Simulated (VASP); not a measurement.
# BP: single point with PBE

The system is BP.

```xyz
2
Lattice="-0.0874 2.2943 2.2943 2.2943 -0.0874 2.2943 2.2943 2.2943 -0.0874" Properties=species:S:1:pos:R:3 pbc="T T T"
B    -0.0051   -0.0051   -0.0051
P     1.1304    1.1304    1.1304
```

This cell differs from its parent crystal: epitaxial 111 strain +5.0%.

```
Program                : VASP 6.6.1
Task                   : single point
Functional             : PBE
Potentials or basis    : VASP PAW PBE potentials, release 64 (B, P)
Cutoff                 : 520 eV
k mesh                 : 10 × 10 × 10
Occupations            : fermi-dirac, width 0.02 eV
Spin                   : no spin polarisation
Dipole correction      : no
Further INCAR settings : ALGO = Normal; EDIFF = 1e-07; NBANDS = 11
```

```
Pressure               : -11.1 GPa
Largest force          : 0.039 eV/Å
Band gap on the k mesh : 1.08 eV, indirect (least direct gap 2.83 eV)
```

Forces on the atoms (eV/Å):
```
B   -0.023 -0.023 -0.023
P    0.023  0.023  0.023
```

Stress tensor (GPa, compression positive):
```
-11.10   5.98   5.98
  5.98 -11.10   5.98
  5.98   5.98 -11.10
```

Levels at points of the mesh, in eV from the valence-band top:
| k point | band 1 | band 2 | band 3 | band 4 | band 5 | band 6 | band 7 | band 8 |
| --- | --- | --- | --- | --- | --- | --- | --- | --- |
| (0.00, 0.00, 0.00) | -14.86 | -0.25 | -0.25 | 0.00 | 2.83 | 2.83 | 3.47 | 6.20 |
| (0.50, 0.00, 0.00) | -12.00 | -8.58 | -1.70 | -1.65 | 3.29 | 4.31 | 4.94 | 9.76 |
| (0.50, 0.50, 0.00) | -10.46 | -8.29 | -4.22 | -3.66 | 1.08 | 1.86 | 10.85 | 11.20 |
| (0.50, 0.50, 0.50) | -11.42 | -8.56 | -2.15 | -2.15 | 2.39 | 4.22 | 4.22 | 9.27 |

It took 9.7 s on 1 thread of Intel(R) Xeon(R) 6975P-C (Granite Rapids), with other jobs on the host, peak memory 0.15 GiB.

Caveat: the cell differs from its parent crystal (epitaxial 111 strain +5.0%). A k mesh can miss the band edges.
